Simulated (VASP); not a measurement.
Write the native input for VASP 6.6.1 that does the following.

* Task: dielectric tensor
* Functional: r2SCAN
* Potentials or basis: VASP PAW PBE potentials, release 64 (Mg, Te)
* Cutoff: 580 eV
* k mesh: 6 × 6 × 2
* Occupations: gaussian, width 0.01 eV
* Spin: no spin polarisation
* Dipole correction: no
* Further INCAR settings: ALGO = Normal; EDIFF = 1e-08

The structure of MgTe lies in POSCAR:

```
MgTe
1.0
    4.5752795260      0.0000000000      0.0000000000
   -2.2876397630      3.9623082989      0.0000000000
    0.0000000000      0.0000000000     14.9203594670
Mg Te
4 4
Direct
    0.0000000000      0.0000000000     -0.0003618907
    0.3333333333      0.6666666667      0.2500449625
    0.0000000000      0.0000000000      0.4996381093
    0.6666666667      0.3333333333      0.7500449625
    0.0000000000      0.0000000000      0.1874573546
    0.3333333333      0.6666666667      0.4378595737
    0.0000000000      0.0000000000      0.6874573546
    0.6666666667      0.3333333333      0.9378595737
```

The input as run:

INCAR

```
ALGO = Normal ; EDIFF = 1E-8
ENCUT = 580 ; GGA_COMPAT = F
ISIF = 2 ; ISMEAR = 0
KPAR = 4 ; LASPH = T
LCALCEPS = T ; LCHARG = F
LMIXTAU = T ; LREAL = F
LWAVE = F ; METAGGA = R2SCAN
NELM = 120 ; PREC = Accurate
SIGMA = 0.01
```

KPOINTS

```
k-points
0
Gamma
  6 6 2
```

Potentials or basis: VASP PAW PBE potentials, release 64 (Mg, Te).

The run is started by

```console
$ cat potpaw_PBE.64/Mg/POTCAR potpaw_PBE.64/Te/POTCAR > POTCAR
$ mpirun -np 4 vasp_std > vasp.out
```

Results of the run:

```
Band gap on the k mesh                  : 3.11 eV
Electronic dielectric tensor (diagonal) : 4.90, 4.90, 4.97
Born charges (mean of the diagonal)     : Mg +1.92, +1.91 (each value once); Te -1.91 e
```

Caveat: spin-orbit coupling is left out, which moves the levels of the heavy elements.

Run time: 37 min on 4 MPI ranks on Intel(R) Xeon(R) Platinum 8559C (Emerald Rapids), with other jobs on the host, peak memory 1.2 GiB a rank.
